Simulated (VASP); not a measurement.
**Se: single point with r2SCAN**

The system is Se.

```
CELL_PARAMETERS angstrom
4.35441 0.00000 0.00000
-2.17721 3.77103 0.00000
0.00000 0.00000 5.01018
ATOMIC_POSITIONS crystal
Se 0.22506 0.00000 0.16667
Se 0.00000 0.22506 0.83333
Se 0.77494 0.77494 0.50000
```

```json
{
  "Program": "VASP 6.6.1",
  "Task": "single point",
  "Functional": "r2SCAN",
  "Potentials or basis": "VASP PAW PBE potentials, release 64 (Se)",
  "Cutoff": "520 eV",
  "k mesh": "6 × 6 × 6",
  "Occupations": "gaussian, width 0.02 eV",
  "Spin": "no spin polarisation",
  "Dipole correction": "no",
  "Further INCAR settings": "ALGO = Normal; EDIFF = 1e-06; NBANDS = 16"
}
```

* Pressure: 0.7 GPa
* Largest force: 0.003 eV/Å
* Band gap on the k mesh: 1.16 eV (least direct gap 1.37 eV)

Forces in eV/Å, atoms in the order of the input:
```
Se   0.003  0.000  0.000
Se  -0.002  0.003  0.000
Se  -0.002 -0.003  0.000
```

Levels at points of the mesh, in eV from the valence-band top:
```csv
k point,band 6,band 7,band 8,band 9,band 10,band 11,band 12,band 13
"(0.00, 0.00, 0.00)",-3.79,-2.09,-2.09,-0.44,2.08,2.08,2.45,6.78
"(0.50, 0.00, 0.00)",-3.51,-2.98,-1.84,-1.05,2.15,2.58,4.36,5.69
"(0.00, 0.00, 0.50)",-3.45,-1.54,-1.54,-1.24,1.41,1.51,1.51,6.76
"(0.50, 0.00, 0.50)",-4.33,-1.92,-1.45,0.00,1.76,2.96,3.16,6.66
```

It took 120 s on 1 thread of Intel(R) Xeon(R) Platinum 8259CL CPU @ 2.50GHz (Skylake/Cascade Lake) (shared host), peak memory 0.21 GiB.

Caveat: the PAW data sets were made with another functional, which shifts forces and pressure a little. A k mesh can miss the band edges.
